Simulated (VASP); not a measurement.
Write the native input for VASP 6.6.1 that does the following.

| Quantity | Value |
| --- | --- |
| Task | single point |
| Functional | PBE |
| Potentials or basis | VASP PAW PBE potentials, release 64 (Si, N) |
| Cutoff | 520 eV |
| k mesh | 8 × 8 × 8 |
| Occupations | gaussian, width 0.1 eV |
| Spin | collinear spin, ferromagnetic start |
| Starting moments | [0.0, 0.0, 0.0, 0.0, 1.0, 1.0] μB |
| Dipole correction | no |
| Further INCAR settings | ALGO = Normal; EDIFF = 1e-07; NBANDS = 26 |

The structure of Si2N lies in POSCAR:

```
Si2N
1.0
   -1.3971101700      2.3669189300      3.9612067100
    1.3971101700     -2.3669189300      3.9612067100
    1.3971101700      2.3669189300     -3.9612067100
Si N
4 2
Direct
    0.8915721100      0.2101918600      0.6813802500
    0.4711883900      0.7898081400      0.6813802500
    0.5288116100      0.2101918600      0.3186197500
    0.1084278900      0.7898081400      0.3186197500
    0.3290336300      0.0000000000      0.3290336300
    0.6709663700      0.0000000000      0.6709663700
```

The cell was generated, and may not be a known phase.

One way to write it, as run:

INCAR

```
  PREC = Accurate
  ENCUT = 520
  EDIFF = 1E-7
  ISMEAR = 0
  SIGMA = 0.1
  LREAL = False
  LASPH = True
  NELM = 150
  ALGO = Normal
  ISIF = 2
  LWAVE = False
  LCHARG = False
  ISPIN = 2
  MAGMOM = 0 0 0 0 1 1
  LORBIT = 11
  GGA = PE
  NBANDS = 26
```

KPOINTS

```
regular mesh
0
Gamma
  8 8 8
```

Potentials or basis: VASP PAW PBE potentials, release 64 (Si, N).

The run is started by

```console
$ cat potpaw_PBE.64/Si/POTCAR potpaw_PBE.64/N/POTCAR > POTCAR
$ mpirun -np 1 vasp_std > vasp.out
```

Results of the run:

```
Pressure                                              : 291.6 GPa
Largest force                                         : 16.657 eV/Å
Band gap on the k mesh                                : zero (filled and empty bands overlap)
Net moment                                            : 0.00 μB per cell
Valence electrons inside the program's atomic spheres : Si 2.73; N 3.86
```

Caveat: the stress differs along the axes, from 155 to 389 GPa; forces of over 1 eV/Å act on the atoms, so gaps and moduli don't describe the material at rest.

Wall time 10 min on 1 thread of Intel Xeon 8259CL, on a shared host, peak memory 0.35 GiB.
